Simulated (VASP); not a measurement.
Runs of VASP 6.6.1 on Hf4Br. The structure is that of space group R-3m (No. 166), or close to it. The cells are those of the table. The cell was generated, and may not be a known phase.

```tsv
task	cell	k mesh	cutoff (eV)	gap on the mesh (eV)	pressure (GPa)	relaxed volume (Å³/atom)
single point	a = 5.889 Å, angles 60.9°, 5 atoms	3 × 3 × 3	520	none	-0.1	-
single point	a = 5.913 Å, angles 60.9°, 5 atoms	6 × 6 × 6	520	none	(a)	-
relaxation of cell and atoms	relaxed from a = 5.889 Å, angles 60.9°, 5 atoms	6 × 6 × 6	600	none	0.1	29.50
relaxation of cell and atoms	relaxed from a = 5.010 Å, angles 86.3°, 5 atoms	3 × 3 × 3	600	none	0.0	29.42
single point	a = 5.010 Å, angles 86.3°, 5 atoms	3 × 3 × 3	520	none	(b)	-
```

Alike in all rows: level PBE; potentials or basis VASP PAW PBE potentials, release 64 (Hf_pv, Br); no spin polarisation; smearing gaussian 0.1 eV.

Problem. Estimate the missing entries.

Solution. (a) -0.5; (b) 11.7.

Caveats: some runs use coarse meshes; spin-orbit coupling is left out, which moves the levels of the heavy elements; the volume moved by over 15 % at a fixed basis, so the end points are rough (at least some runs).

A k mesh can miss the band edges, and the runs leave out spin-orbit coupling on Br, Hf.

A gap of «none» marks levels without a gap at the run's occupations.

Wall times with 5 atoms in the input: PBE single point (3 runs), 70 s to 6.3 min each; PBE cell relaxation (2 runs), 5.6 to 15 min each. They ran on one MPI rank of Intel Xeon 8259CL. Launch command: `mpirun -np 1 vasp_std > vasp.out`. Each time covers all that its run computed. The hosts were shared with other jobs.
